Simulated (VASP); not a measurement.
CdO:

```
Cd O
1.0
     0.00000    2.30154    2.30154
     2.30154    0.00000    2.30154
     2.30154    2.30154    0.00000
Cd O
1 1
Cartesian
  0.0000 0.0000 0.0000
  2.3015 2.3015 2.3015
```

Base run:

| Item | Value |
| --- | --- |
| Program | VASP 6.6.1 |
| Functional | PBE |
| Dispersion | D3(BJ) |
| Potentials or basis | VASP PAW PBE potentials, release 64 (Cd_sv_GW, O) |
| Cutoff | 700 eV |
| k mesh | 10 × 10 × 10 |
| Occupations | fermi-dirac, width 0.05 eV |
| Spin | no spin polarisation |

Its results: band gap on the k mesh zero (bands 13 and 14 overlap by 0.29 eV); pressure 12.8 GPa.

Q: The run is repeated on the same cell with these changes: functional from PBE to BLYP; dispersion from D3(BJ) to none. What comes out?

A: Band gap on the k mesh zero (bands 13 and 14 overlap by 0.12 eV); pressure 23.6 GPa.

Several settings changed at once.

Caveats: the cell stands under pressure; semilocal functionals underestimate gaps, and a narrow one can read as zero; the PAW data sets were made with another functional, which shifts forces and pressure a little (at least some runs).

Wall time of the runs with 2 atoms in the input: PBE+D3(BJ) single point, 22 s on one MPI rank of AMD EPYC 9R45 (Zen 5); BLYP single point, 80 s on one MPI rank of Intel Xeon Platinum 8259CL (Skylake/Cascade Lake). Launch command: `mpirun -np 1 vasp_std > vasp.out`. Each time covers all that its run computed. The hosts were shared, so the times are rough.
